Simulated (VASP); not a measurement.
# BaTiO3 (R3m) in VASP: a series of runs, part 2 of 2

VASP 6.6.1.

### Step 4. Single point, r2SCAN

File POSCAR:

```
BaTiO3
1.0
    2.8273670000      1.6323810000      2.3183930000
   -2.8273670000      1.6323810000      2.3183930000
    0.0000000000     -3.2647620000      2.3183930000
Ba Ti O
1 1 3
Direct
    0.0000000000      0.0000000000      0.0000000000
    0.4845000000      0.4845000000      0.4845000000
    0.5086000000      0.5086000000      0.0175000000
    0.0175000000      0.5086000000      0.5086000000
    0.5086000000      0.0175000000      0.5086000000
```

File INCAR.step1:

```
SYSTEM = BaTiO3
ALGO     = Normal         ! electronic algorithm
EDIFF    = 1E-5           ! SCF threshold, eV
ENCUT    = 660            ! plane-wave cutoff, eV
GGA      = PE             ! functional
GGA_COMPAT= .FALSE.      
ISMEAR   = 0              ! smearing method
LASPH    = .TRUE.         ! aspherical terms in the spheres
LCHARG   = .FALSE.        ! write CHGCAR
LREAL    = .FALSE.        ! projectors in reciprocal space
LWAVE    = .TRUE.         ! write WAVECAR
NBANDS   = 28             ! bands
NELM     = 120            ! most SCF steps
PREC     = Accurate       ! precision mode
SIGMA    = 0.01           ! smearing width, eV
```

File INCAR.step2:

```
SYSTEM = BaTiO3
ALGO     = Normal         ! electronic algorithm
EDIFF    = 1E-6           ! SCF threshold, eV
ENCUT    = 660            ! plane-wave cutoff, eV
GGA_COMPAT= .FALSE.      
ISIF     = 2              ! what is computed and relaxed
ISMEAR   = 0              ! smearing method
ISTART   = 1            
LASPH    = .TRUE.         ! aspherical terms in the spheres
LCHARG   = .TRUE.         ! write CHGCAR
LELF     = .TRUE.         ! ELF
LMIXTAU  = .TRUE.       
LREAL    = .FALSE.        ! projectors in reciprocal space
LVHAR    = .TRUE.       
LWAVE    = .FALSE.        ! write WAVECAR
METAGGA  = R2SCAN         ! meta-GGA
NBANDS   = 28             ! bands
NELM     = 120            ! most SCF steps
PREC     = Accurate       ! precision mode
SIGMA    = 0.01           ! smearing width, eV
```

File KPOINTS:

```
k-points
0
G
  2 2 2
  0 0 0
```

Potentials or basis: VASP PAW PBE potentials, release 64 (Ba_sv, Ti_sv, O).

Run with:

```
$ cat potpaw_PBE.64/Ba_sv/POTCAR potpaw_PBE.64/Ti_sv/POTCAR potpaw_PBE.64/O/POTCAR > POTCAR
$ cp INCAR.step1 INCAR
$ mpirun -np 1 vasp_std > vasp.out
$ cp INCAR.step2 INCAR
$ mpirun -np 1 vasp_std > vasp.out
```

OUTCAR:

```text
SYSTEM = BaTiO3
   EDIFF = 1E-6
   ENCUT = 660
   ISIF = 2
   ISMEAR = 0
   ISTART = 1
   LASPH = .TRUE.
   LREAL = .FALSE.
   METAGGA = R2SCAN
   NELM = 120
   PREC = Accurate

 ion  position               nearest neighbor table
   1  0.000  0.000  0.000-   3 2.79   4 2.79   5 2.79   4 2.83   5 2.83   5 2.83   4 2.83   3 2.83
                             3 2.83   3 2.89   4 2.89   5 2.89   2 3.37   2 3.43   2 3.43   2 3.43
   2  0.484  0.484  0.484-   3 1.87   4 1.87   5 1.87   3 2.14   4 2.14   5 2.14   1 3.37   1 3.43
                             1 3.43   1 3.43   1 3.50   1 3.50   1 3.50   1 3.59
   3  0.509  0.509  0.017-   2 1.87   2 2.14   1 2.79   1 2.83   1 2.83   1 2.89
   4  0.017  0.509  0.509-   2 1.87   2 2.14   1 2.79   1 2.83   1 2.83   1 2.89
   5  0.509  0.017  0.509-   2 1.87   2 2.14   1 2.79   1 2.83   1 2.83   1 2.89

  LATTYP: Found a trigonal (rhomboedric) cell.
 ALAT       =     4.0042000430
 COS(alpha) =     0.0028446280

  Lattice vectors:

 A1 = (   2.8273670000,   1.6323810000,   2.3183930000)
 A2 = (  -2.8273670000,   1.6323810000,   2.3183930000)
 A3 = (   0.0000000000,  -3.2647620000,   2.3183930000)

Analysis of symmetry for initial positions (statically):
=====================================================================
 Subroutine PRICEL returns:
 Original cell was already a primitive cell.

 Routine SETGRP: Setting up the symmetry group for a
 trigonal (rhombohedral) supercell.

 Subroutine GETGRP returns: Found  6 space group operations
 (whereof  6 operations were pure point group operations)
 out of a pool of 12 trial point group operations.

The static configuration has the point symmetry C_3v.

Analysis of symmetry for dynamics (positions and initial velocities):
=====================================================================
 Subroutine PRICEL returns:
 Original cell was already a primitive cell.

 Routine SETGRP: Setting up the symmetry group for a
[... 111 lines left out ...]
     AMIX_MAG =   1.60;   BMIX_MAG =  1.00
  volume/ion in A,a.u.               =      12.84        86.65
  Fermi-wavevector in a.u.,A,eV,Ry     =   1.398237  2.642285 26.600301  1.955067
  Thomas-Fermi vector in A             =   2.521415
   LORBIT       =      0    0 simple, 1 ext, 2 COOP (PROOUT), +10 PAW based schemes
   METAGGA = R2SCAN    functional components
   LHFCALC =     F    Hartree Fock is set to
   AEXX    =    0.0000 exact exchange contribution
   IVDW    =     0    specifies the selected vdW correction
   LEPSILON=     F    determine dielectric tensor
   LRPA    =     F    only Hartree local field effects (RPA)
 non-spin polarized calculation
 Gauss-broadening in eV      SIGMA  =   0.01
  energy-cutoff  :      660.00
  volume of cell :       64.20
 maximum number of plane-waves:      2517
 NGX is ok and might be reduce to    36

 number of electron      40.0000000 magnetization

 Free energy of the ion-electron system (eV)
  ---------------------------------------------------
  ext. energy  EPLUGINS =         0.00000000
  ---------------------------------------------------
  free energy    TOTEN  =       -73.81954641 eV

  energy without entropy =      -73.81954641  energy(sigma->0) =      -73.81954641

 E-fermi :   3.6130     XC(G=0): -11.8885

 val. band max:        3.5199273229   @ k =   0.5000   0.5000   0.5000
 cond. band min:       6.1670344668   @ k =   0.0000   0.0000   0.0000
 fundamental gap:      2.6471071439
 Fermi energy:         3.6130140244

 k-point     1 :       0.0000    0.0000    0.0000
  band No.  band energies     occupation
      1     -55.1543      2.00000
      2     -30.3510      2.00000
      3     -30.3510      2.00000
      4     -30.3462      2.00000
      5     -21.9994      2.00000
      6     -14.2805      2.00000
[... 113 lines left out ...]
     27      12.0163      0.00000
     28      12.0163      0.00000

------------------------ aborting loop because EDIFF is reached ----------------------------------------

  FORCE on cell =-STRESS in cart. coord.  units (eV):
  Direction    XX          YY          ZZ          XY          YZ          ZX
  --------------------------------------------------------------------------------------
  -------------------------------------------------------------------------------------
  Total        2.1497436      2.1497434      2.1444945     -0.0000000      0.0000000      0.0000000
  in kB       53.6482091     53.6482026     53.5172149     -0.0000000      0.0000000      0.0000000
  external PRESSURE =      53.6045422 kB  Pullay stress =       0.0000000 kB

 VOLUME and BASIS-vectors are now :
 -----------------------------------------------------------------------------
  energy-cutoff  :      660.00
  volume of cell :       64.20
      direct lattice vectors                 reciprocal lattice vectors
     2.827367000  1.632381000  2.318393000     0.176842978  0.102100347  0.143777752
    -2.827367000  1.632381000  2.318393000    -0.176842978  0.102100347  0.143777752
     0.000000000 -3.264762000  2.318393000     0.000000000 -0.204200694  0.143777752

 POSITION                                       TOTAL-FORCE (eV/Angst)
 -----------------------------------------------------------------------------------
      0.00000      0.00000      0.00000         0.000000     -0.000000     -0.238576
      0.00000      0.00000      3.36978         0.000000      0.000000     -1.832799
      0.00000      1.60332      2.39884         0.000000     -0.005118      0.690458
     -1.38852     -0.80166      2.39884         0.004432      0.002559      0.690458
      1.38852     -0.80166      2.39884        -0.004432      0.002559      0.690458
 -----------------------------------------------------------------------------------
    total drift:                                0.000000      0.000003     -0.007261

  FREE ENERGIE OF THE ION-ELECTRON SYSTEM (eV)
  ---------------------------------------------------
  free  energy   TOTEN  =       -73.8195464051 eV

  energy  without entropy=      -73.8195464051  energy(sigma->0) =      -73.81954641
```

OSZICAR.step1:

```text
N       E                     dE             d eps       ncg     rms          rms(c)
DAV:   1     0.484005134408E+03    0.48401E+03   -0.24653E+04   224   0.185E+03
DAV:   2     0.336529842728E+01   -0.48064E+03   -0.45640E+03   248   0.465E+02
DAV:   3    -0.478611626764E+02   -0.51226E+02   -0.50691E+02   316   0.146E+02
DAV:   4    -0.503749441877E+02   -0.25138E+01   -0.25098E+01   352   0.268E+01
DAV:   5    -0.504457491604E+02   -0.70805E-01   -0.70798E-01   284   0.361E+00    0.239E+01
DAV:   6    -0.398573833204E+02    0.10588E+02   -0.50288E+01   320   0.671E+01    0.102E+01
DAV:   7    -0.397626348016E+02    0.94749E-01   -0.10407E+01   272   0.245E+01    0.731E+00
DAV:   8    -0.395498169381E+02    0.21282E+00   -0.65714E-01   292   0.763E+00    0.362E+00
DAV:   9    -0.395807279230E+02   -0.30911E-01   -0.36832E-01   292   0.531E+00    0.159E+00
DAV:  10    -0.395519355134E+02    0.28792E-01   -0.17160E-01   256   0.401E+00    0.487E-01
DAV:  11    -0.395494543001E+02    0.24812E-02   -0.14816E-02   276   0.734E-01    0.887E-02
DAV:  12    -0.395494910153E+02   -0.36715E-04   -0.10852E-03   304   0.241E-01    0.850E-02
DAV:  13    -0.395494338658E+02    0.57149E-04   -0.44747E-04   292   0.199E-01    0.151E-02
DAV:  14    -0.395494342608E+02   -0.39493E-06   -0.36136E-05   224   0.419E-02
   1 F= -.39549434E+02 E0= -.39549434E+02  d E =-.502861E-72
```

It took 41 s on 1 thread of Intel Xeon 8481C, shared host; peak memory 0.22 GiB.

What came out:

```
Free energy            : -73.8195 eV
Pressure               : 5.4 GPa
Largest force          : 1.833 eV/Å
Band gap on the k mesh : 2.65 eV (least direct gap 3.07 eV)
```

Forces in eV/Å, atoms in the order of the input:
```
Ba   0.000  0.000 -0.239
Ti   0.000  0.000 -1.833
O    0.000 -0.005  0.690
O    0.004  0.003  0.690
O   -0.004  0.003  0.690
```

Caveat: the k points lie up to 0.78 Å⁻¹ apart; the PAW data sets were made with another functional, which shifts forces and pressure a little; spin-orbit coupling is left out, which moves the levels of the heavy elements.

### Step 5. Overview

| k mesh | gap on the mesh (eV) | pressure (GPa) | largest force (eV/Å) |
| --- | --- | --- | --- |
| 3 × 3 × 3 | 3.06 | 3.8 | 0.13 |
| 4 × 4 × 4 | 2.77 | 3.7 | 0.19 |
| 2 × 2 × 2 | 2.65 | 5.4 | 1.83 |

Alike in all rows: task single point; level r2SCAN; potentials or basis VASP PAW PBE potentials, release 64 (Ba_sv, Ti_sv, O); no spin polarisation; cell as given; cutoff (eV) 660; smearing gaussian 0.01 eV.

Caveats: some runs use coarse meshes; the PAW data sets were made with another functional, which shifts forces and pressure a little; spin-orbit coupling is left out, which moves the levels of the heavy elements; the cell stands under pressure (at least some runs).

Absolute energies hang on the potentials; compare differences alone.
